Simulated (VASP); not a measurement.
Wanted: the native input for a VASP 6.6.1 run.

```
Task                   : single point
Functional             : PBEsol
Potentials or basis    : VASP PAW PBE potentials, release 64 (Pt)
Cutoff                 : 500 eV
k mesh                 : 22 × 22 × 22
Occupations            : gaussian, width 0.15 eV
Spin                   : no spin polarisation
Dipole correction      : no
Further INCAR settings : ALGO = Normal; EDIFF = 1e-06; NBANDS = 11
```

The structure of Pt lies in POSCAR:

```
Pt
1.0
   -1.5446145000      1.5446145000      1.5446145000
    1.5446145000     -1.5446145000      1.5446145000
    1.5446145000      1.5446145000     -1.5446145000
Pt
1
Direct
    0.0000000000      0.0000000000      0.0000000000
```

This isn't the form of Pt at room conditions, which is fcc.

This cell differs from its parent crystal: strain -0.025 along x and y, -0.025 along z.

These files were run (other wordings do the same):

INCAR

```
SYSTEM = Pt
  ALGO = Normal
  EDIFF = 1E-6
  ENCUT = 500
  GGA = PS
  GGA_COMPAT = .FALSE.
  ISIF = 2
  ISMEAR = 0
  LASPH = .TRUE.
  LCHARG = .FALSE.
  LREAL = .FALSE.
  LWAVE = .FALSE.
  NBANDS = 11
  NELM = 120
  PREC = Accurate
  SIGMA = 0.15
```

KPOINTS

```
k-points
0
G
  22 22 22
  0 0 0
```

Potentials or basis: VASP PAW PBE potentials, release 64 (Pt).

The run is started by

```sh
$ cat potpaw_PBE.64/Pt/POTCAR > POTCAR
$ mpirun -np 1 vasp_std > vasp.out
```

Results of the run:

```
Pressure               : 9.0 GPa
Band gap on the k mesh : zero (bands 5 and 6 overlap by 2.43 eV)
```

Caveat: the cell differs from its parent crystal (strain -0.025 along x and y, -0.025 along z); the cell stands under pressure; the PAW data sets were made with another functional, which shifts forces and pressure a little; spin-orbit coupling is left out, which moves the levels of the heavy elements.

It took 19 s on 1 thread of Intel Xeon 8481C, with other jobs on the host, peak memory 0.17 GiB.
